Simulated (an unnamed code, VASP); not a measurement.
**HfBiBr2: VASP beside the unnamed code**

```
CELL_PARAMETERS angstrom
5.54671 0.00000 0.00000
0.00000 5.54671 0.00000
0.00000 0.00000 3.45909
ATOMIC_POSITIONS crystal
Hf 0.00000 0.00000 0.00000
Bi 0.50000 0.50000 0.50000
Br 0.50000 0.00000 0.00000
Br 0.00000 0.50000 0.00000
```

Alike in both runs: functional PBE; k mesh 8 × 8 × 14; occupations gaussian, width 0.1 eV; no spin polarisation.

The unnamed code relaxed the structure, and its values are those at the end. VASP's run is a single point on that final structure, the one shown.

|  | VASP | unnamed code |
| --- | --- | --- |
| version | VASP 6.6.1 | unnamed code |
| potentials or method | VASP PAW PBE potentials, release 64 (Hf_pv, Bi_d, Br) | scalar-relativistic, plane waves, PAW |
| plane-wave cutoff (eV) | 520 | 420 |
| valence electrons in the cell | 39 | 55 |

|  | VASP | unnamed code | unnamed code less VASP |
| --- | --- | --- | --- |
| gap on the k mesh at the Fermi level (eV) | none | none | - |
| pressure (GPa) | -0.2 | 0.0 | +0.21 |

A gap of «none» marks a metal or a gap that the smearing closes. The functional is the same, so the differences come from potentials, cutoffs and numerics. VASP's potentials hold 39 valence electrons a cell and the unnamed code's 55, so a difference there can come from the potentials and not from the codes.

Neither program's run includes spin-orbit coupling.

How long it took:

|  | VASP | unnamed code |
| --- | --- | --- |
| wall time | not given | 111 s |
| run on | 1 core | 1 thread |
| processor | Intel Xeon Platinum 8559C (Emerald Rapids) | Arm Neoverse V1 |
| launch command | `mpirun -np 1 vasp_std > vasp.out` | `dft run input.yaml --threads 1 --pin off --max-ram 2048MiB --backend cpu --events-out ev --progress --plain --runs-dir out` |

Each run was timed once on a shared host, so it is rough. The unnamed code's time covers its whole relaxation, of 4 steps. The unnamed code was a development build.
